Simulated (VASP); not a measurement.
A run of VASP 6.6.1 is set up as follows.

Contents of INCAR:

```
PREC = Accurate
ENCUT = 520
EDIFF = 1E-7
ISMEAR = -1
SIGMA = 0.02
LREAL = Auto
LASPH = True
NELM = 80
ALGO = Normal
ISIF = 2
LWAVE = False
LCHARG = False
GGA = PE
NBANDS = 46
```

File KPOINTS:

```
Automatic mesh
0
Gamma
  2 2 2
  0.5 0.5 0.5
```

Contents of POSCAR:

```
BAs
1.0
    4.7770000000      0.0000000000      4.7770000000
    4.7770000000      4.7770000000      0.0000000000
    0.0000000000      4.7770000000      4.7770000000
B As
8 8
Direct
   -0.0084891145      0.0067451329      0.0032812435
    0.0019570860      0.5026296839     -0.0006658991
    0.5009839858     -0.0052714046     -0.0007426209
    0.4967144651      0.5046790873      0.0032160352
    0.0056424534      0.0002315261      0.4977263973
    0.0017087084      0.4948384970      0.5008713628
    0.5060207243     -0.0049564580      0.4994059033
    0.5002521457      0.4947746494      0.5041939502
    0.3769011932      0.3702392715      0.3740173749
    0.3820523341      0.8708015491      0.3714000419
    0.8777978857      0.3747953737      0.3753687461
    0.8809778103      0.8745402973      0.3752068244
    0.3755343312      0.3776465355      0.8812186519
    0.3670851999      0.8725126649      0.8744073686
    0.8666841114      0.3815520201      0.8713403810
    0.8722762194      0.8788253088      0.8759892192
```

Potentials or basis: VASP PAW PBE potentials, release 64 (B, As).

Command:

```console
$ cat potpaw_PBE.64/B/POTCAR potpaw_PBE.64/As/POTCAR > POTCAR
$ mpirun -np 1 vasp_std > vasp.out
```

Q: What does it give for the band gap on the k mesh?

A: 1.96 eV.

Q: Predict the largest force.

A: 1.186 eV/Å.

Forces on the atoms (eV/Å):
```
B    0.043 -0.313 -0.058
B   -0.253 -0.011 -0.277
B    0.114  0.264 -0.445
B   -0.226 -0.238 -0.050
B   -0.029  0.137  0.194
B    0.465  0.189 -0.182
B   -0.100 -0.053 -0.181
B    0.162  0.007  0.007
As  -0.040  0.504  0.495
As  -0.242  0.161  0.079
As  -0.292 -0.229 -0.398
As  -0.370 -0.009 -0.038
As  -0.582 -0.868 -0.395
As   0.868  0.648  0.143
As   0.482  0.211  1.063
As   0.002 -0.402  0.045
```

Caveat: the k points lie up to 0.57 Å⁻¹ apart; the atoms stand as in a frame of molecular dynamics; a shifted mesh leaves out Γ, where band edges can lie; forces of over 1 eV/Å act on the atoms, so gaps and moduli don't describe the material at rest. A k mesh can miss the band edges.

Timing: the PBE single point behind this (16 atoms in its input) took 5 min of wall time on one MPI rank of Intel Xeon Platinum 8488C (Sapphire Rapids). The host was shared with other jobs, which can slow a run.
